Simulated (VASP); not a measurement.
# Al2Cl2F (R-3m) in VASP: a series of runs

The runs below take Al2Cl2F through single point, with PBE.

Program: VASP 6.6.1. These are calculated values, not measurements. Logs are shortened: lines on timing, memory, paths and dates and some standing lists are left out, and cuts for length are marked.

## (1) The cell of the first run

Symmetry: R-3m, No. 166, trigonal system. The conventional cell has a = 4.636 Å, b = 4.636 Å, c = 15.516 Å, α = 90.00°, β = 90.00°, γ = 120.00°. Within 2.0 Å of Al (site symmetry 3m) lie 1 F at 1.54 Å. Within 3.6 Å of Cl (site symmetry 3m) lie 3 F at 2.71 Å and 3 Cl at 2.81 Å and 6 Al at 2.90 to 3.32 Å. F (site symmetry -3m) has 2 Al at 1.54 Å within 2.0 Å.

The cell was generated, and may not be a known phase.

## (2) Single point, PBE, collinear spin

Contents of INCAR:

```
SYSTEM = Al2Cl2F
PREC     = Accurate       ! precision mode
ENCUT    = 600            ! plane-wave cutoff, eV
EDIFF    = 1E-6           ! SCF threshold, eV
ISMEAR   = 0              ! smearing method
SIGMA    = 0.1            ! smearing width, eV
LREAL    = .FALSE.        ! projectors in reciprocal space
LASPH    = .TRUE.         ! aspherical terms in the spheres
NELM     = 200            ! most SCF steps
ALGO     = Normal         ! electronic algorithm
ISIF     = 2              ! what is computed and relaxed
LWAVE    = .FALSE.        ! write WAVECAR
LCHARG   = .FALSE.        ! write CHGCAR
ISPIN    = 2              ! spin polarisation
MAGMOM   = 0 0 0 0 1      ! initial moments
LORBIT   = 11             ! projections on sites
GGA      = PE             ! functional
NBANDS   = 26             ! bands
GGA_COMPAT= .FALSE.
```

Contents of KPOINTS:

```
Automatic mesh
0
G
  6 6 6
  0 0 0
```

Contents of POSCAR:

```
Al2Cl2F
1.0
    2.3178870100      1.3382326900      5.1719113300
   -2.3178870100      1.3382326900      5.1719113300
    0.0000000000     -2.6764653800      5.1719113300
Al Cl F
2 2 1
Direct
    0.9008751900      0.9008751900      0.9008751900
    0.0991248100      0.0991248100      0.0991248100
    0.3607480400      0.3607480400      0.3607480400
    0.6392519600      0.6392519600      0.6392519600
    0.0000000000      0.0000000000      0.0000000000
```

Potentials or basis: VASP PAW PBE potentials, release 64 (Al, Cl, F).

On the command line:

```
> cat potpaw_PBE.64/Al/POTCAR potpaw_PBE.64/Cl/POTCAR potpaw_PBE.64/F/POTCAR > POTCAR
> mpirun -np 1 vasp_std > vasp.out
```

OUTCAR:

```text
SYSTEM = Al2Cl2F
   PREC = Accurate
   ENCUT = 600
   EDIFF = 1E-6
   ISMEAR = 0
   LREAL = .FALSE.
   LASPH = .TRUE.
   NELM = 200
   ISIF = 2
   ISPIN = 2
   LORBIT = 11
   GGA = PE

 ion  position               nearest neighbor table
   1  0.901  0.901  0.901-   5 1.54   4 2.90   4 2.90   4 2.90   2 3.08
   2  0.099  0.099  0.099-   5 1.54   3 2.90   3 2.90   3 2.90   1 3.08
   3  0.361  0.361  0.361-   2 2.90   2 2.90   2 2.90
   4  0.639  0.639  0.639-   1 2.90   1 2.90   1 2.90
   5  0.000  0.000  0.000-   1 1.54   2 1.54

  LATTYP: Found a trigonal (rhomboedric) cell.
 ALAT       =     5.8234125501
 COS(alpha) =     0.6831458475

  Lattice vectors:

 A1 = (   2.3178870100,   1.3382326900,   5.1719113300)
 A2 = (  -2.3178870100,   1.3382326900,   5.1719113300)
 A3 = (   0.0000000000,  -2.6764653800,   5.1719113300)

Analysis of symmetry for initial positions (statically):
=====================================================================
 Subroutine PRICEL returns:
 Original cell was already a primitive cell.

 Routine SETGRP: Setting up the symmetry group for a
 trigonal (rhombohedral) supercell.

 Subroutine GETGRP returns: Found 12 space group operations
 (whereof 12 operations were pure point group operations)
 out of a pool of 12 trial point group operations.

The static configuration has the point symmetry D_3d.

Analysis of symmetry for dynamics (positions and initial velocities):
=====================================================================
 Subroutine PRICEL returns:
 Original cell was already a primitive cell.

 Routine SETGRP: Setting up the symmetry group for a
 trigonal (rhombohedral) supercell.

 Subroutine GETGRP returns: Found 12 space group operations
 (whereof 12 operations were pure point group operations)
 out of a pool of 12 trial point group operations.

The dynamic configuration has the point symmetry D_3d.

Analysis of structural, dynamic, and magnetic symmetry:
=====================================================================
 Subroutine PRICEL returns:
 Original cell was already a primitive cell.

 Routine SETGRP: Setting up the symmetry group for a
 trigonal (rhombohedral) supercell.

 Subroutine GETGRP returns: Found 12 space group operations
 (whereof 12 operations were pure point group operations)
 out of a pool of 12 trial point group operations.

The overall configuration has the point symmetry D_3d.

[... 133 lines left out ...]
   LEPSILON=     F    determine dielectric tensor
   LRPA    =     F    only Hartree local field effects (RPA)
 spin polarized calculation
 Gauss-broadening in eV      SIGMA  =   0.10
  energy-cutoff  :      600.00
  volume of cell :       96.26
 maximum number of plane-waves:      3249
 NGX is ok and might be reduce to    48

 number of electron      27.0000002 magnetization       0.0003190

 number of electron      27.0000002 magnetization      -0.0001488

 Free energy of the ion-electron system (eV)
  ---------------------------------------------------
  ext. energy  EPLUGINS =         0.00000000
  ---------------------------------------------------
  free energy    TOTEN  =       -14.90145079 eV

  energy without entropy =      -14.89171515  energy(sigma->0) =      -14.89658297

 E-fermi :   3.8437     XC(G=0):  -9.1527

 val. band max:        3.8307356125   @ k =   0.3333   0.3333  -0.0000
 cond. band min:       3.8686126289   @ k =   0.5000   0.5000  -0.0000
 fundamental gap:      0.0378770164
 Fermi energy:         3.8437216116

 spin component 1

 k-point     1 :       0.0000    0.0000    0.0000
  band No.  band energies     occupation
      1     -24.6005      1.00000
      2     -11.6324      1.00000
      3      -9.7844      1.00000
      4      -8.0691      1.00000
      5      -5.4055      1.00000
      6      -5.4055      1.00000
[... 661 lines left out ...]
     24      14.9621      0.00000
     25      15.1653      0.00000

 [... further k-points ...]

 spin component 2

 k-point     1 :       0.0000    0.0000    0.0000
  band No.  band energies     occupation
      1     -24.6003      1.00000
      2     -11.6324      1.00000
      3      -9.7845      1.00000
      4      -8.0690      1.00000
      5      -5.4053      1.00000
      6      -5.4053      1.00000
[... 661 lines left out ...]
     24      14.9620      0.00000
     25      15.1652      0.00000

 [... further k-points ...]

 [bands above 25 left out]

------------------------ aborting loop because EDIFF is reached ----------------------------------------

  FORCE on cell =-STRESS in cart. coord.  units (eV):
  Direction    XX          YY          ZZ          XY          YZ          ZX
  --------------------------------------------------------------------------------------
  -------------------------------------------------------------------------------------
  Total        3.5745484      3.5745484     21.3711643      0.0000000      0.0000000      0.0000000
  in kB       59.4984364     59.4984364    355.7234927      0.0000000      0.0000000      0.0000000
  external PRESSURE =     158.2401218 kB  Pullay stress =       0.0000000 kB

 VOLUME and BASIS-vectors are now :
 -----------------------------------------------------------------------------
  energy-cutoff  :      600.00
  volume of cell :       96.26
      direct lattice vectors                 reciprocal lattice vectors
     2.317887010  1.338232690  5.171911330     0.215713707  0.124542367  0.064450705
    -2.317887010  1.338232690  5.171911330    -0.215713707  0.124542367  0.064450705
     0.000000000 -2.676465380  5.171911330     0.000000000 -0.249084734  0.064450705

 POSITION                                       TOTAL-FORCE (eV/Angst)
 -----------------------------------------------------------------------------------
      0.00000      0.00000     13.97774         0.000000     -0.000000     -7.423645
      0.00000      0.00000      1.53799         0.000000      0.000000      7.423645
      0.00000      0.00000      5.59727         0.000000      0.000000      2.266430
      0.00000      0.00000      9.91846         0.000000     -0.000000     -2.266430
      0.00000      0.00000      0.00000         0.000000     -0.000000      0.000000
 -----------------------------------------------------------------------------------
    total drift:                                0.000000     -0.000000      0.000000

  FREE ENERGIE OF THE ION-ELECTRON SYSTEM (eV)
  ---------------------------------------------------
  free  energy   TOTEN  =       -14.9014507867 eV

  energy  without entropy=      -14.8917151472  energy(sigma->0) =      -14.89658297

 total charge

# of ion       s       p       d       tot
------------------------------------------
    1        0.463   0.286   0.000   0.749
    2        0.463   0.286   0.000   0.749
    3        1.618   3.512   0.000   5.130
    4        1.618   3.512   0.000   5.130
    5        1.762   4.607   0.000   6.369
--------------------------------------------------
tot          5.924  12.201   0.000  18.126

 magnetization (x)

# of ion       s       p       d       tot
------------------------------------------
    1       -0.000  -0.000   0.000  -0.000
    2       -0.000  -0.000   0.000  -0.000
    3        0.000  -0.000   0.000  -0.000
    4        0.000  -0.000   0.000  -0.000
    5       -0.000  -0.000   0.000  -0.000
--------------------------------------------------
tot         -0.000  -0.000   0.000  -0.000
```

stdout:

```text
POSCAR found type information on POSCAR AlClF
 POSCAR found :  3 types and       5 ions
 scaLAPACK will be used
 LDA part: xc-table for (Slater+PW92), standard interpolation
 POSCAR, INCAR and KPOINTS ok, starting setup
 FFT: planning ... GRIDC
 FFT: planning ... GRID_SOFT
 FFT: planning ... GRID
 WAVECAR not read
 entering main loop
```

It took 6.7 min on 1 thread of Oxide Virtual Turin-like, shared host; peak memory 0.43 GiB.

What came out:

| Property | Result |
| --- | --- |
| Free energy | -14.9015 eV |
| Pressure | 15.8 GPa |
| Largest force | 7.424 eV/Å |
| Net moment | 0.00 μB per cell |
| Valence electrons inside the program's atomic spheres | Al 0.75; Cl 5.13; F 6.37 |

Forces in eV/Å, atoms in the order of the input:
```
Al   0.000  0.000 -7.424
Al   0.000  0.000  7.424
Cl   0.000  0.000  2.266
Cl   0.000  0.000 -2.266
F    0.000  0.000  0.000
```

Stress tensor (GPa, compression positive):
```
 5.95  0.00  0.00
 0.00  5.95  0.00
 0.00  0.00 35.57
```

Caveat: the stress differs along the axes, from 6 to 36 GPa; forces of over 1 eV/Å act on the atoms, so gaps and moduli don't describe the material at rest.

## (3) Single point, PBE, collinear spin

This run uses another cell than the first one, of 19.42 Å³/atom.

Contents of INCAR:

```
SYSTEM = Al2Cl2F
ALGO = Normal ; EDIFF = 1E-6
ENCUT = 600 ; GGA = PE
GGA_COMPAT = .FALSE. ; ISIF = 2
ISMEAR = 0 ; ISPIN = 2
LASPH = .TRUE. ; LCHARG = .FALSE.
LORBIT = 11 ; LREAL = .FALSE.
LWAVE = .FALSE. ; MAGMOM = 0 0 0 0 1
NBANDS = 26 ; NELM = 200
PREC = Accurate ; SIGMA = 0.1
```

Contents of KPOINTS:

```
k-points
0
G
  6 6 6
  0 0 0
```

Contents of POSCAR:

```
Al2Cl2F
1.0
    2.1972782250      1.2685991747      5.8061140816
   -2.1972782250      1.2685991747      5.8061140816
    0.0000000000     -2.5371983494      5.8061140816
Al Cl F
2 2 1
Direct
    0.8929585673      0.8929585673      0.8929585673
    0.1070414327      0.1070414327      0.1070414327
    0.4045705491      0.4045705491      0.4045705491
    0.5954294509      0.5954294509      0.5954294509
    0.0000000000      0.0000000000      0.0000000000
```

Potentials or basis: VASP PAW PBE potentials, release 64 (Al, Cl, F).

On the command line:

```
> cat potpaw_PBE.64/Al/POTCAR potpaw_PBE.64/Cl/POTCAR potpaw_PBE.64/F/POTCAR > POTCAR
> mpirun -np 1 vasp_std > vasp.out
```

Wall time 10 min (1 thread of Oxide Virtual Turin-like, shared host); peak memory 0.55 GiB.

The run converged. Its results:

- Free energy: -18.4371 eV
- Pressure: -0.1 GPa
- Largest force: 0.009 eV/Å
- Net moment: 0.00 μB per cell
- Valence electrons inside the program's atomic spheres: Al 0.66; Cl 5.13; F 6.15

Forces in eV/Å, atoms in the order of the input:
```
Al   0.000  0.000 -0.009
Al   0.000  0.000  0.009
Cl   0.000  0.000 -0.005
Cl   0.000  0.000  0.005
F    0.000  0.000  0.000
```

Levels at points of the mesh, in eV from the Fermi level:
Spin up:
| k point | band 11 | band 12 | band 13 | band 14 | band 15 | band 16 |
| --- | --- | --- | --- | --- | --- | --- |
| (0.00, 0.00, 0.00) | -3.64 | -2.54 | -2.42 | 1.95 | 2.32 | 2.32 |
| (0.50, 0.00, 0.00) | -3.51 | -2.70 | -0.68 | -0.45 | 2.73 | 3.61 |
| (0.50, 0.50, 0.00) | -3.86 | -2.65 | -0.66 | -0.29 | 3.48 | 3.69 |
| (0.50, 0.50, 0.50) | -3.33 | -3.33 | -1.18 | 0.37 | 2.71 | 2.71 |
Spin down:
| k point | band 11 | band 12 | band 13 | band 14 | band 15 | band 16 |
| --- | --- | --- | --- | --- | --- | --- |
| (0.00, 0.00, 0.00) | -3.64 | -2.54 | -2.42 | 1.95 | 2.32 | 2.32 |
| (0.50, 0.00, 0.00) | -3.51 | -2.70 | -0.68 | -0.45 | 2.73 | 3.61 |
| (0.50, 0.50, 0.00) | -3.86 | -2.65 | -0.66 | -0.29 | 3.48 | 3.69 |
| (0.50, 0.50, 0.50) | -3.33 | -3.33 | -1.18 | 0.37 | 2.71 | 2.71 |
